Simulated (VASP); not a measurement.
# FeCo (Wairauite) (Pm-3m) in VASP: a series of runs

The runs below take FeCo (Wairauite) through single point, with PBE.

Everything below comes from runs of VASP 6.6.1. Logs are shortened: lines on timing, memory, paths and dates and some standing lists are left out, and cuts for length are marked.

### 1 The cell of the first run

Symmetry: Pm-3m, No. 221, cubic system. The conventional cell has a = 2.723 Å, b = 2.723 Å, c = 2.723 Å, α = 90.00°, β = 90.00°, γ = 90.00°. Fe (site symmetry m-3m) has 8 Co at 2.36 Å and 6 Fe at 2.72 Å within 3.1 Å. Co (site symmetry m-3m) has 8 Fe at 2.36 Å and 6 Co at 2.72 Å within 3.1 Å.

### 2 Single point, PBE (volume scaled by 0.960)

INCAR reads:

```
PREC = Accurate
ENCUT = 600
EDIFF = 1E-6
ISMEAR = 0
SIGMA = 0.05
LREAL = False
LASPH = True
NELM = 120
ALGO = Normal
ISIF = 2
LWAVE = False
LCHARG = False
GGA = PE
NBANDS = 16
GGA_COMPAT = False
```

KPOINTS reads:

```
regular mesh
0
Gamma
  16 16 16
```

POSCAR reads:

```
FeCo
1.0
    2.7231936910      0.0000000000      0.0000000000
    0.0000000000      2.7231936910      0.0000000000
    0.0000000000      0.0000000000      2.7231936910
Fe Co
1 1
Direct
    0.5000000000      0.5000000000      0.5000000000
    0.0000000000      0.0000000000      0.0000000000
```

Potentials or basis: VASP PAW PBE potentials, release 64 (Fe, Co).

Started as:

```sh
cat potpaw_PBE.64/Fe/POTCAR potpaw_PBE.64/Co/POTCAR > POTCAR
mpirun -np 1 vasp_std > vasp.out
```

OUTCAR:

```text
PREC = Accurate
   ENCUT = 600
   EDIFF = 1E-6
   ISMEAR = 0
   LREAL = False
   LASPH = True
   NELM = 120
   ISIF = 2
   GGA = PE

 ion  position               nearest neighbor table
   1  0.500  0.500  0.500-   2 2.36   2 2.36   2 2.36   2 2.36   2 2.36   2 2.36   2 2.36   2 2.36

   2  0.000  0.000  0.000-   1 2.36   1 2.36   1 2.36   1 2.36   1 2.36   1 2.36   1 2.36   1 2.36

  LATTYP: Found a simple cubic cell.
 ALAT       =     2.7231936910

  Lattice vectors:

 A1 = (   2.7231936910,   0.0000000000,   0.0000000000)
 A2 = (   0.0000000000,   2.7231936910,   0.0000000000)
 A3 = (   0.0000000000,   0.0000000000,   2.7231936910)

Analysis of symmetry for initial positions (statically):
=====================================================================
 Subroutine PRICEL returns:
 Original cell was already a primitive cell.

 Routine SETGRP: Setting up the symmetry group for a
 simple cubic supercell.

 Subroutine GETGRP returns: Found 48 space group operations
 (whereof 48 operations were pure point group operations)
 out of a pool of 48 trial point group operations.

The static configuration has the point symmetry O_h .

Analysis of symmetry for dynamics (positions and initial velocities):
=====================================================================
 Subroutine PRICEL returns:
 Original cell was already a primitive cell.

 Routine SETGRP: Setting up the symmetry group for a
 simple cubic supercell.

 Subroutine GETGRP returns: Found 48 space group operations
 (whereof 48 operations were pure point group operations)
 out of a pool of 48 trial point group operations.

The dynamic configuration has the point symmetry O_h .

 Subroutine INISYM returns: Found 48 space group operations
 (whereof 48 operations are pure point group operations),
 and found     1 'primitive' translations

----------------------------------------------------------------------------------------

                                     Primitive cell

  volume of cell :      20.1946

  direct lattice vectors                    reciprocal lattice vectors
     2.723193691  0.000000000  0.000000000     0.367215892  0.000000000  0.000000000
     0.000000000  2.723193691  0.000000000     0.000000000  0.367215892  0.000000000
     0.000000000  0.000000000  2.723193691     0.000000000  0.000000000  0.367215892

  length of vectors
     2.723193691  2.723193691  2.723193691     0.367215892  0.367215892  0.367215892

  position of ions in fractional coordinates (direct lattice)
     0.500000000  0.500000000  0.500000000
     0.000000000  0.000000000  0.000000000

  ion indices of the primitive-cell ions
   primitive index   ion index
                 1           1
                 2           2

----------------------------------------------------------------------------------------

 KPOINTS: regular mesh

Automatic generation of k-mesh.
 Grid dimensions read from file:
 generate k-points for:   16   16   16

 Generating k-lattice:

  Cartesian coordinates                     Fractional coordinates (reciprocal lattice)
     0.022950993  0.000000000  0.000000000     0.062500000  0.000000000  0.000000000
     0.000000000  0.022950993  0.000000000     0.000000000  0.062500000  0.000000000
     0.000000000  0.000000000  0.022950993     0.000000000  0.000000000  0.062500000

  Length of vectors
     0.022950993  0.022950993  0.022950993

  Shift w.r.t. Gamma in fractional coordinates (k-lattice)
     0.000000000  0.000000000  0.000000000

 Subroutine IBZKPT returns following result:
 ===========================================

 Found    165 irreducible k-points:

 Following reciprocal coordinates:
            Coordinates               Weight
  0.000000  0.000000  0.000000      1.000000
  0.062500  0.000000  0.000000      6.000000
  0.125000  0.000000  0.000000      6.000000
  0.187500  0.000000  0.000000      6.000000
  0.250000  0.000000  0.000000      6.000000
  0.312500  0.000000  0.000000      6.000000
[... 16 lines left out ...]
  0.437500  0.125000  0.000000     24.000000
  0.500000  0.125000  0.000000     12.000000
 [... further k-points ...]
   k-points           NKPTS =    165   k-points in BZ     NKDIM =    165   number of bands    NBANDS=     16
   number of dos      NEDOS =    301   number of ions     NIONS =      2
   total plane-waves  NPLWV =  13824
   dimension x,y,z NGX =    24 NGY =   24 NGZ =   24
   dimension x,y,z NGXF=    48 NGYF=   48 NGZF=   48
   ions per type =               1   1
   NGX,Y,Z   is equivalent  to a cutoff of  14.65, 14.65, 14.65 a.u.
   NGXF,Y,Z  is equivalent  to a cutoff of  29.30, 29.30, 29.30 a.u.
 SYSTEM =  unknown system
   PREC   = accura    normal or accurate (medium, high low for compatibility)
   ISTART =      0    job   : 0-new  1-cont  2-samecut
   ICHARG =      2    charge: 1-file 2-atom 10-const
   ISPIN  =      1    spin polarized calculation?
   LNONCOLLINEAR =      F non collinear calculations
   LSORBIT =      F    spin-orbit coupling
   LASPH  =      T    aspherical Exc in radial PAW
   ENCUT  =  600.0 eV  44.10 Ry    6.64 a.u.   5.44  5.44  5.44*2*pi/ulx,y,z
   NELM   =    120;   NELMIN=  2; NELMDL= -5     # of ELM steps
   EDIFF  = 0.1E-05   stopping-criterion for ELM
   LREAL  =      F    real-space projection
   EDIFFG = 0.1E-04   stopping-criterion for IOM
   NSW    =      0    number of steps for IOM
   IBRION =     -1    ionic relax: 0-MD 1-quasi-New 2-CG
   NFREE  =      0    steps in history (QN), initial steepest desc. (CG)
   ISIF   =      2    stress and relaxation
   ISYM   =      2    0-nonsym 1-usesym 2-fastsym
   POTIM  = 0.5000    time-step for ionic-motion
   TEBEG  =    0.0;   TEEND  =   0.0 temperature during run
   PSTRESS=    0.0 pullay stress
   NELECT =      17.0000    total number of electrons
   NUPDOWN=      -1.0000    fix difference up-down
   EMIN   =  10.00;   EMAX   =-10.00  energy-range for DOS
   EFERMI =   0.00;   METHOD = LEGACY
   ISMEAR =     0;   SIGMA  =   0.05  broadening in eV -4-tet -1-fermi 0-gaus
   EFERMI_NEDOS =   21; number of points for ismear=-14 and -15
   IALGO  =     38    algorithm
   IMIX   =      4    mixing-type and parameters
     AMIX     =   0.40;   BMIX     =  1.00
     AMIX_MAG =   1.60;   BMIX_MAG =  1.00
  volume/ion in A,a.u.               =      10.10        68.14
  Fermi-wavevector in a.u.,A,eV,Ry     =   1.545774  2.921089 32.509987  2.389417
  Thomas-Fermi vector in A             =   2.651105
   LORBIT       =      0    0 simple, 1 ext, 2 COOP (PROOUT), +10 PAW based schemes
   GGA     = PE    functional components
   LHFCALC =     F    Hartree Fock is set to
   AEXX    =    0.0000 exact exchange contribution
   IVDW    =     0    specifies the selected vdW correction
   LEPSILON=     F    determine dielectric tensor
   LRPA    =     F    only Hartree local field effects (RPA)
 non-spin polarized calculation
 Gauss-broadening in eV      SIGMA  =   0.05
  energy-cutoff  :      600.00
  volume of cell :       20.19
 maximum number of plane-waves:       695
 NGX is ok and might be reduce to    24
   NGX = 11   NGY = 11   NGZ = 11

 number of electron      17.0000001 magnetization

 Free energy of the ion-electron system (eV)
  ---------------------------------------------------
  ext. energy  EPLUGINS =         0.00000000
  ---------------------------------------------------
  free energy    TOTEN  =       -14.30271555 eV

  energy without entropy =      -14.29322040  energy(sigma->0) =      -14.29796797

 E-fermi :   9.1428     XC(G=0): -13.8423

 val. band max:        9.1395499795   @ k =   0.2500   0.2500   0.1875
 cond. band min:       9.1433285965   @ k =   0.1875   0.0000   0.0000
 fundamental gap:      0.0037786170
 Fermi energy:         9.1427796963

 k-point     1 :       0.0000    0.0000    0.0000
  band No.  band energies     occupation
      1       0.0077      2.00000
      2       4.4197      2.00000
      3       4.4197      2.00000
      4       7.2378      2.00000
      5       7.2378      2.00000
      6       7.2378      2.00000
[... 8 lines left out ...]
     15      26.2926      0.00000
     16      26.2926      0.00000

 k-point     2 :       0.0625    0.0000    0.0000
  band No.  band energies     occupation
      1       0.0961      2.00000
      2       4.4587      2.00000
      3       4.4607      2.00000
      4       7.2356      2.00000
      5       7.2356      2.00000
      6       7.2628      2.00000
[... 8 lines left out ...]
     15      26.3127      0.00000
     16      26.7411      0.00000

 k-point     3 :       0.1250    0.0000    0.0000
  band No.  band energies     occupation
      1       0.3583      2.00000
      2       4.5681      2.00000
      3       4.5826      2.00000
      4       7.2314      2.00000
      5       7.2314      2.00000
      6       7.3370      2.00000
[... 8 lines left out ...]
     15      26.3741      0.00000
     16      27.6011      0.00000

 k-point     4 :       0.1875    0.0000    0.0000
  band No.  band energies     occupation
      1       0.7846      2.00000
      2       4.7248      2.00000
      3       4.7818      2.00000
      4       7.2321      2.00000
      5       7.2321      2.00000
      6       7.4576      2.00000
[... 8 lines left out ...]
     15      26.4808      0.00000
     16      28.3054      0.00000
[... 324 lines left out ...]
 k-point    22 :       0.3750    0.1250    0.0000
  band No.  band energies     occupation
      1       3.0415      2.00000
      2       5.0660      2.00000
      3       5.8199      2.00000
      4       6.9496      2.00000
      5       7.0106      2.00000
      6       7.7035      2.00000
[... 8 lines left out ...]
     15      26.8228      0.00000
     16      28.0394      0.00000

 k-point    23 :       0.4375    0.1250    0.0000
  band No.  band energies     occupation
      1       3.7542      2.00000
      2       4.8286      2.00000
      3       6.1736      2.00000
      4       6.8258      2.00000
      5       7.0463      2.00000
      6       7.4379      2.00000
[... 8 lines left out ...]
     15      26.6511      0.00000
     16      28.4764      0.00000

 k-point    24 :       0.5000    0.1250    0.0000
  band No.  band energies     occupation
      1       4.3410      2.00000
      2       4.4129      2.00000
      3       6.4635      2.00000
      4       6.5899      2.00000
      5       7.1627      2.00000
      6       7.2621      2.00000
[... 8 lines left out ...]
     15      27.9723      0.00000
     16      28.2775      0.00000

 [... further k-points ...]

------------------------ aborting loop because EDIFF is reached ----------------------------------------

  FORCE on cell =-STRESS in cart. coord.  units (eV):
  Direction    XX          YY          ZZ          XY          YZ          ZX
  --------------------------------------------------------------------------------------
  -------------------------------------------------------------------------------------
  Total        1.3070315      1.3070315      1.3070315      0.0000000      0.0000000     -0.0000000
  in kB      103.6957736    103.6957736    103.6957736      0.0000000      0.0000000     -0.0000000
  external PRESSURE =     103.6957736 kB  Pullay stress =       0.0000000 kB

 VOLUME and BASIS-vectors are now :
 -----------------------------------------------------------------------------
  energy-cutoff  :      600.00
  volume of cell :       20.19
      direct lattice vectors                 reciprocal lattice vectors
     2.723193691  0.000000000  0.000000000     0.367215892  0.000000000  0.000000000
     0.000000000  2.723193691  0.000000000     0.000000000  0.367215892  0.000000000
     0.000000000  0.000000000  2.723193691     0.000000000  0.000000000  0.367215892

 POSITION                                       TOTAL-FORCE (eV/Angst)
 -----------------------------------------------------------------------------------
      1.36160      1.36160      1.36160         0.000000      0.000000      0.000000
      0.00000      0.00000      0.00000         0.000000      0.000000      0.000000
 -----------------------------------------------------------------------------------
    total drift:                                0.000000      0.000000     -0.000000

  FREE ENERGIE OF THE ION-ELECTRON SYSTEM (eV)
  ---------------------------------------------------
  free  energy   TOTEN  =       -14.3027155477 eV

  energy  without entropy=      -14.2932204009  energy(sigma->0) =      -14.29796797
```

Run time: 88 s. Hardware: 1 thread of Intel Xeon 8259CL, shared host; peak memory 0.2 GiB.

Results:

```
Free energy : -14.3027 eV
Pressure    : 10.4 GPa
```

Levels at points of the mesh, in eV from the Fermi level:
```csv
k point,band 6,band 7,band 8,band 9,band 10,band 11
"(0.00, 0.00, 0.00)",-1.90,-0.15,-0.15,0.93,0.93,0.93
"(0.50, 0.00, 0.00)",-1.58,-1.25,-1.25,-0.77,-0.28,0.83
"(0.50, 0.50, 0.00)",-0.17,-0.09,0.37,0.47,0.47,1.23
"(0.50, 0.50, 0.50)",-3.09,-0.13,-0.13,0.42,0.42,9.50
```

Caveat: the run has no spin polarisation.

### 3 Single point, PBE (volume scaled by 0.980)

INCAR reads:

```
ALGO = Normal
EDIFF = 1E-6
ENCUT = 600
GGA = PE
GGA_COMPAT = F
ISIF = 2
ISMEAR = 0
LASPH = T
LCHARG = F
LREAL = F
LWAVE = F
NBANDS = 16
NELM = 120
PREC = Accurate
SIGMA = 0.05
```

KPOINTS reads:

```
k-points
0
Gamma
  16 16 16
```

POSCAR reads:

```
FeCo
1.0
    2.7419749306      0.0000000000      0.0000000000
    0.0000000000      2.7419749306      0.0000000000
    0.0000000000      0.0000000000      2.7419749306
Fe Co
1 1
Direct
    0.5000000000      0.5000000000      0.5000000000
    0.0000000000      0.0000000000      0.0000000000
```

Potentials or basis: VASP PAW PBE potentials, release 64 (Fe, Co).

Started as:

```sh
cat potpaw_PBE.64/Fe/POTCAR potpaw_PBE.64/Co/POTCAR > POTCAR
mpirun -np 1 vasp_std > vasp.out
```

Run time: 83 s. Hardware: 1 thread of Intel Xeon 8259CL, shared host; peak memory 0.2 GiB.

Results (log left out):

```
Free energy : -14.3224 eV
Pressure    : 4.4 GPa
```

Levels at points of the mesh, in eV from the Fermi level:
```tsv
k point	band 4	band 5	band 6	band 7	band 8	band 9	band 10	band 11	band 12	band 13
(0.00, 0.00, 0.00)	-1.85	-1.85	-1.85	-0.14	-0.14	0.90	0.90	0.90	10.62	10.62
(0.50, 0.00, 0.00)	-2.32	-1.54	-1.54	-1.22	-1.22	-0.75	-0.27	0.80	1.37	18.27
(0.50, 0.50, 0.00)	-3.09	-0.27	-0.16	-0.09	0.36	0.47	0.47	1.19	1.19	8.29
(0.50, 0.50, 0.50)	-3.01	-3.01	-3.01	-0.12	-0.12	0.40	0.40	9.35	9.35	9.35
```

Caveat: the run has no spin polarisation. Spin polarisation is off, so any magnetic state and its effect on volume and gap are missing.
